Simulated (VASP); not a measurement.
A run of VASP 6.6.1 is set up as follows.

Contents of INCAR:

```
ALGO = Normal
DIPOL = 0.5 0.5 0.500
EDIFF = 1E-6
EDIFFG = -0.08
ENCUT = 520
GGA = PS
IBRION = 2
IDIPOL = 3
ISIF = 2
ISMEAR = 0
LASPH = T
LCHARG = F
LDIPOL = T
LREAL = Auto
LWAVE = F
NELM = 100
NSW = 80
PREC = Accurate
SIGMA = 0.03
```

The input KPOINTS:

```
k-points
0
Gamma
  3 5 1
```

POSCAR

```
Si5Br
1.0
    7.6840677210      0.0000000000      0.0000000000
    0.0000000000      3.8420338605      0.0000000000
    0.0000000000      0.0000000000     30.4102768505
Si Br
20 4
Direct
   -0.0937003715      0.0000000000      0.2989943184
    0.5937003715      1.0000000000      0.2989943184
    0.5000000000      0.5000000000      0.3436622477
    0.0000000000      0.5000000000      0.3436622477
    0.2500000000      0.5000000000      0.3883301769
    0.7500000000      0.5000000000      0.3883301769
    0.7500000000      1.0000000000      0.4329981061
    0.2500000000      0.0000000000      0.4329981061
    0.5000000000      0.0000000000      0.4776660354
    0.0000000000      0.0000000000      0.4776660354
    0.0000000000      0.5000000000      0.5223339646
    0.5000000000      0.5000000000      0.5223339646
    0.7500000000      0.5000000000      0.5670018939
    0.2500000000      0.5000000000      0.5670018939
    0.2500000000      0.0000000000      0.6116698231
    0.7500000000      0.0000000000      0.6116698231
    0.0000000000      0.0000000000      0.6563377523
    0.5000000000      0.0000000000      0.6563377523
    0.4062996285      0.5000000000      0.7010056816
    0.0937003715      0.5000000000      0.7010056816
    0.5146406830      0.5000000000      0.7698146572
   -0.0146406830      0.5000000000      0.7698146572
    0.0146406830      0.0000000000      0.2301853428
    0.4853593170      1.0000000000      0.2301853428
```

Potentials or basis: VASP PAW PBE potentials, release 64 (Si, Br).

Run with:

```console
$ cat potpaw_PBE.64/Si/POTCAR potpaw_PBE.64/Br/POTCAR > POTCAR
$ mpirun -np 1 vasp_std > vasp.out
```

**Question.** Estimate the energy gained by relaxing.

**Answer.** 28.5 meV/atom.

**Question.** Predict the band gap on the k mesh.

**Answer.** 0.77 eV (least direct gap 0.81 eV).

Forces on the atoms (eV/Å):
```
Si   0.011  0.000  0.071
Si  -0.011  0.000  0.071
Si  -0.012  0.000  0.025
Si   0.012  0.000  0.025
Si   0.000  0.000  0.015
Si   0.000  0.000 -0.053
Si   0.000  0.000 -0.046
Si   0.000  0.000  0.043
Si  -0.007  0.000 -0.005
Si   0.007  0.000 -0.005
Si  -0.007  0.000  0.005
Si   0.007  0.000  0.005
Si   0.000  0.000 -0.043
Si   0.000  0.000  0.046
Si   0.000  0.000  0.053
Si   0.000  0.000 -0.015
Si  -0.012  0.000 -0.025
Si   0.012  0.000 -0.025
Si   0.011  0.000 -0.071
Si  -0.011  0.000 -0.071
Br   0.015  0.000 -0.002
Br  -0.015  0.000 -0.002
Br   0.015  0.000  0.002
Br  -0.015  0.000  0.002
```

Caveat: the PAW data sets were made with another functional, which shifts forces and pressure a little; the relaxation stopped at a loose force limit of 0.08 eV/Å, so its end isn't a converged minimum.

The PBEsol relaxation behind this (24 atoms in its input) took 53 min of wall time on one MPI rank of AMD EPYC 9R45 (Zen 5). The host was shared, so the time is rough.
